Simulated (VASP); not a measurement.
A run of VASP 6.6.1:

Contents of INCAR:

```
PREC     = Accurate       # precision mode
ENCUT    = 520            # plane-wave cutoff, eV
EDIFF    = 1E-6           # SCF threshold, eV
ISMEAR   = 0              # smearing method
SIGMA    = 0.1            # smearing width, eV
LREAL    = F              # projectors in reciprocal space
LASPH    = T              # aspherical terms in the spheres
NELM     = 60             # most SCF steps
ALGO     = Normal         # electronic algorithm
ISIF     = 2              # what is computed and relaxed
LWAVE    = F              # write WAVECAR
LCHARG   = F              # write CHGCAR
GGA      = PE             # functional
NBANDS   = 26             # bands
```

The input KPOINTS:

```
regular mesh
0
Gamma
  6 6 6
```

The input POSCAR:

```
LaO4
1.0
   -2.0155183800      2.0155183800      5.0314775600
    2.0155183800     -2.0155183800      5.0314775600
    2.0155183800      2.0155183800     -5.0314775600
La O
1 4
Direct
    0.0000000000      0.0000000000      0.0000000000
    0.7500000000      0.2500000000      0.5000000000
    0.2500000000      0.7500000000      0.5000000000
    0.3957200100      0.3957200100      0.0000000000
    0.6042799900      0.6042799900      0.0000000000
```

Potentials or basis: VASP PAW PBE potentials, release 64 (La, O).

Run with:

```console
$ cat potpaw_PBE.64/La/POTCAR potpaw_PBE.64/O/POTCAR > POTCAR
$ mpirun -np 1 vasp_std > vasp.out
```

Hardware: 1 thread of Intel Xeon 8259CL (shared host).

Task: How long does it take, and how much memory?

Result: It took 4.7 min on 1 thread of Intel Xeon 8259CL, on a shared host, peak memory 0.37 GiB. Counts: scf iterations 15, k points 30.
